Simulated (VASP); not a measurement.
# CdTe (Pmn2_1) in VASP: single point with PBE

Aim: the single point of CdTe with PBE.

All numbers are computed with VASP 6.6.1; they aren't measurements. Logs are shortened: lines on timing, memory, paths and dates and some standing lists are left out, and cuts for length are marked.

### Step 1. The cell of the first run

Symmetry: Pmn2_1, No. 31, orthorhombic system. The conventional cell has a = 4.679 Å, b = 4.679 Å, c = 6.617 Å, α = 90.00°, β = 90.00°, γ = 90.00°. Within 3.6 Å of Cd (site symmetry m) lie 4 Te at 2.77 to 2.96 Å. Te (site symmetry m) has 4 Cd at 2.77 to 2.96 Å within 3.6 Å.

### Step 2. Single point, PBE (mode 4 frozen in at -0.302 Å and mode 5 at -0.302 Å (largest displacements))

Input file INCAR:

```
PREC     = Accurate       # precision mode
ENCUT    = 520            # plane-wave cutoff, eV
EDIFF    = 1E-6           # SCF threshold, eV
ISMEAR   = 0              # smearing method
SIGMA    = 0.05           # smearing width, eV
LREAL    = F              # projectors in reciprocal space
LASPH    = T              # aspherical terms in the spheres
NELM     = 100            # most SCF steps
ALGO     = Normal         # electronic algorithm
ISIF     = 2              # what is computed and relaxed
LWAVE    = F              # write WAVECAR
LCHARG   = T              # write CHGCAR
GGA      = PE             # functional
LELF     = T              # ELF
LVHAR    = T            
NBANDS   = 26             # bands
```

Input file KPOINTS:

```
regular mesh
0
Gamma
  8 8 6
```

Input file POSCAR:

```
CdTe
1.0
    0.0000000000     -3.3086867292     -3.3086867292
    0.0000000000      3.3086867292     -3.3086867292
    6.6173734584      0.0000000000      0.0000000000
Cd Te
2 2
Direct
    0.5914260021      0.5000000000      0.5000000000
   -0.0914260021      0.0000000000      0.0000000000
    0.0658083191      0.5000000000      0.2500000000
    0.4341916809      0.0000000000      0.7500000000
```

Potentials or basis: VASP PAW PBE potentials, release 64 (Cd, Te).

On the command line:

```bash
$ cat potpaw_PBE.64/Cd/POTCAR potpaw_PBE.64/Te/POTCAR > POTCAR
$ mpirun -np 1 vasp_std > vasp.out
```

OUTCAR:

```text
PREC = Accurate
   ENCUT = 520
   EDIFF = 1E-6
   ISMEAR = 0
   LREAL = F
   LASPH = T
   NELM = 100
   ISIF = 2
   GGA = PE

 ion  position               nearest neighbor table
   1  0.591  0.500  0.500-   3 2.77   4 2.96   4 2.96   3 2.96
   2  0.909  0.000  0.000-   4 2.77   3 2.96   3 2.96   4 2.96
   3  0.066  0.500  0.250-   1 2.77   2 2.96   2 2.96   1 2.96
   4  0.434  0.000  0.750-   2 2.77   1 2.96   1 2.96   2 2.96

  LATTYP: Found a simple tetragonal cell.
 ALAT       =     4.6791896461
 C/A-ratio  =     1.4142135624

  Lattice vectors:

 A1 = (   0.0000000000,  -3.3086867292,  -3.3086867292)
 A2 = (   0.0000000000,   3.3086867292,  -3.3086867292)
 A3 = (   6.6173734584,   0.0000000000,   0.0000000000)

Analysis of symmetry for initial positions (statically):
=====================================================================
 Subroutine PRICEL returns:
 Original cell was already a primitive cell.

 Routine SETGRP: Setting up the symmetry group for a
 simple tetragonal supercell.

 Subroutine GETGRP returns: Found  4 space group operations
 (whereof  2 operations were pure point group operations)
 out of a pool of 16 trial point group operations.

The static configuration has the point symmetry C_1h.
 The point group associated with its full space group is C_2v.

Analysis of symmetry for dynamics (positions and initial velocities):
=====================================================================
 Subroutine PRICEL returns:
 Original cell was already a primitive cell.

 Routine SETGRP: Setting up the symmetry group for a
 simple tetragonal supercell.

 Subroutine GETGRP returns: Found  4 space group operations
 (whereof  2 operations were pure point group operations)
 out of a pool of 16 trial point group operations.

The dynamic configuration has the point symmetry C_1h.
 The point group associated with its full space group is C_2v.

 Subroutine INISYM returns: Found  4 space group operations
 (whereof  2 operations are pure point group operations),
 and found     1 'primitive' translations

----------------------------------------------------------------------------------------

                                     Primitive cell
[... 84 lines left out ...]
   NGXF,Y,Z  is equivalent  to a cutoff of  25.58, 25.58, 25.12 a.u.
 SYSTEM =  unknown system
   PREC   = accura    normal or accurate (medium, high low for compatibility)
   ISTART =      0    job   : 0-new  1-cont  2-samecut
   ICHARG =      2    charge: 1-file 2-atom 10-const
   ISPIN  =      1    spin polarized calculation?
   LNONCOLLINEAR =      F non collinear calculations
   LSORBIT =      F    spin-orbit coupling
   LASPH  =      T    aspherical Exc in radial PAW
   ENCUT  =  520.0 eV  38.22 Ry    6.18 a.u.   8.70  8.70 12.30*2*pi/ulx,y,z
   NELM   =    100;   NELMIN=  2; NELMDL= -5     # of ELM steps
   EDIFF  = 0.1E-05   stopping-criterion for ELM
   LREAL  =      F    real-space projection
   EDIFFG = 0.1E-04   stopping-criterion for IOM
   NSW    =      0    number of steps for IOM
   IBRION =     -1    ionic relax: 0-MD 1-quasi-New 2-CG
   NFREE  =      0    steps in history (QN), initial steepest desc. (CG)
   ISIF   =      2    stress and relaxation
   ISYM   =      2    0-nonsym 1-usesym 2-fastsym
   POTIM  = 0.5000    time-step for ionic-motion
   TEBEG  =    0.0;   TEEND  =   0.0 temperature during run
   PSTRESS=    0.0 pullay stress
   NELECT =      36.0000    total number of electrons
   NUPDOWN=      -1.0000    fix difference up-down
   EMIN   =  10.00;   EMAX   =-10.00  energy-range for DOS
   EFERMI =   0.00;   METHOD = LEGACY
   ISMEAR =     0;   SIGMA  =   0.05  broadening in eV -4-tet -1-fermi 0-gaus
   EFERMI_NEDOS =   21; number of points for ismear=-14 and -15
   IALGO  =     38    algorithm
   IMIX   =      4    mixing-type and parameters
     AMIX     =   0.40;   BMIX     =  1.00
     AMIX_MAG =   1.60;   BMIX_MAG =  1.00
  volume/ion in A,a.u.               =      36.22       244.44
  Fermi-wavevector in a.u.,A,eV,Ry     =   1.029201  1.944907 14.412023  1.059254
  Thomas-Fermi vector in A             =   2.163236
   LORBIT       =      0    0 simple, 1 ext, 2 COOP (PROOUT), +10 PAW based schemes
   GGA     = PE    functional components
   LHFCALC =     F    Hartree Fock is set to
   AEXX    =    0.0000 exact exchange contribution
   IVDW    =     0    specifies the selected vdW correction
   LEPSILON=     F    determine dielectric tensor
   LRPA    =     F    only Hartree local field effects (RPA)
 non-spin polarized calculation
 Gauss-broadening in eV      SIGMA  =   0.05
  energy-cutoff  :      520.00
  volume of cell :      144.89
 maximum number of plane-waves:      3937
   NGX = 17   NGY = 17   NGZ = 25

 number of electron      36.0000004 magnetization

 Free energy of the ion-electron system (eV)
  ---------------------------------------------------
  ext. energy  EPLUGINS =         0.00000000
  ---------------------------------------------------
  free energy    TOTEN  =        -9.42647951 eV

  energy without entropy =       -9.42647951  energy(sigma->0) =       -9.42647951

 E-fermi :   2.1541     XC(G=0):  -8.3666

 val. band max:        1.9439029553   @ k =   0.0000   0.0000   0.0000
 cond. band min:       2.3820326214   @ k =   0.0000   0.0000   0.0000
 fundamental gap:      0.4381296661
 Fermi energy:         2.1540709893

 k-point     1 :       0.0000    0.0000    0.0000
  band No.  band energies     occupation
      1      -8.9981      2.00000
      2      -8.4426      2.00000
      3      -6.2773      2.00000
      4      -6.2542      2.00000
      5      -6.2508      2.00000
      6      -6.1529      2.00000
[... 685 lines left out ...]
     25      10.0999      0.00000
     26      10.0999      0.00000

 [... further k-points ...]
[... 5 lines left out ...]
  --------------------------------------------------------------------------------------
  -------------------------------------------------------------------------------------
  Total       -0.3967338     -0.7303231     -0.7303231      0.0000000      0.6813266     -0.0000000
  in kB       -4.3871537     -8.0760446     -8.0760446      0.0000000      7.5342322     -0.0000000
  external PRESSURE =      -6.8464143 kB  Pullay stress =       0.0000000 kB

 VOLUME and BASIS-vectors are now :
 -----------------------------------------------------------------------------
  energy-cutoff  :      520.00
  volume of cell :      144.89
      direct lattice vectors                 reciprocal lattice vectors
     0.000000000 -3.308686729 -3.308686729     0.000000000 -0.151117359 -0.151117359
     0.000000000  3.308686729 -3.308686729     0.000000000  0.151117359 -0.151117359
     6.617373458  0.000000000  0.000000000     0.151117359  0.000000000  0.000000000

 POSITION                                       TOTAL-FORCE (eV/Angst)
 -----------------------------------------------------------------------------------
      3.30869     -0.30250     -3.61119         0.344675      0.263908      0.263908
      0.00000     -3.00619     -3.00619         0.344675     -0.263908     -0.263908
      1.65434      1.43660     -1.87208        -0.344675      0.184742      0.184742
      4.96303     -1.43660     -1.43660        -0.344675     -0.184742     -0.184742
 -----------------------------------------------------------------------------------
    total drift:                               -0.000046     -0.000000     -0.000000

  FREE ENERGIE OF THE ION-ELECTRON SYSTEM (eV)
  ---------------------------------------------------
  free  energy   TOTEN  =        -9.4264795067 eV

  energy  without entropy=       -9.4264795067  energy(sigma->0) =       -9.42647951
```

OSZICAR:

```text
N       E                     dE             d eps       ncg     rms          rms(c)
DAV:   1     0.213005988909E+03    0.21301E+03   -0.15504E+04  5200   0.118E+03
DAV:   2     0.566411312295E+00   -0.21244E+03   -0.20582E+03  5680   0.283E+02
DAV:   3    -0.979601912518E+01   -0.10362E+02   -0.10313E+02  6306   0.629E+01
DAV:   4    -0.992860618228E+01   -0.13259E+00   -0.13252E+00  6558   0.611E+00
DAV:   5    -0.992995001859E+01   -0.13438E-02   -0.13438E-02  5972   0.646E-01    0.685E+00
DAV:   6    -0.945183579692E+01    0.47811E+00   -0.92944E-01  5510   0.853E+00    0.574E+00
DAV:   7    -0.942506872502E+01    0.26767E-01   -0.31063E-01  5670   0.267E+00    0.219E+00
DAV:   8    -0.942575057936E+01   -0.68185E-03   -0.23325E-02  5446   0.144E+00    0.738E-01
DAV:   9    -0.942646507659E+01   -0.71450E-03   -0.36869E-03  5794   0.517E-01    0.145E-01
DAV:  10    -0.942639388630E+01    0.71190E-04   -0.44603E-04  5438   0.215E-01    0.715E-02
DAV:  11    -0.942648850704E+01   -0.94621E-04   -0.28949E-04  5490   0.105E-01    0.442E-02
DAV:  12    -0.942647955111E+01    0.89559E-05   -0.33198E-05  5758   0.470E-02    0.281E-02
DAV:  13    -0.942647950669E+01    0.44422E-07   -0.67933E-06  5630   0.980E-03
   1 F= -.94264795E+01 E0= -.94264795E+01  d E =-.163273E-11
```

stdout:

```text
POSCAR found type information on POSCAR CdTe
 POSCAR found :  2 types and       4 ions
 scaLAPACK will be used
 LDA part: xc-table for (Slater+PW92), standard interpolation
 POSCAR, INCAR and KPOINTS ok, starting setup
 FFT: planning ... GRIDC
 FFT: planning ... GRID_SOFT
 FFT: planning ... GRID
 WAVECAR not read
 entering main loop
```

Wall time 2.7 min (1 thread of AMD EPYC 9R45 (Zen 5), shared host); peak memory 0.44 GiB.

Results:

* Free energy: -9.4265 eV
* Pressure: -0.7 GPa
* Largest force: 0.508 eV/Å
* Band gap on the k mesh: 0.44 eV, direct

Forces on the atoms (eV/Å):
```
Cd   0.345  0.264  0.264
Cd   0.345 -0.264 -0.264
Te  -0.345  0.185  0.185
Te  -0.345 -0.185 -0.185
```

Stress tensor (GPa, compression positive):
```
-0.44  0.00  0.00
 0.00 -0.81  0.75
 0.00  0.75 -0.81
```

Caveat: the cell differs from its parent crystal (mode 4 frozen in at -0.302 Å and mode 5 at -0.302 Å (largest displacements)); spin-orbit coupling is left out, which moves the levels of the heavy elements.
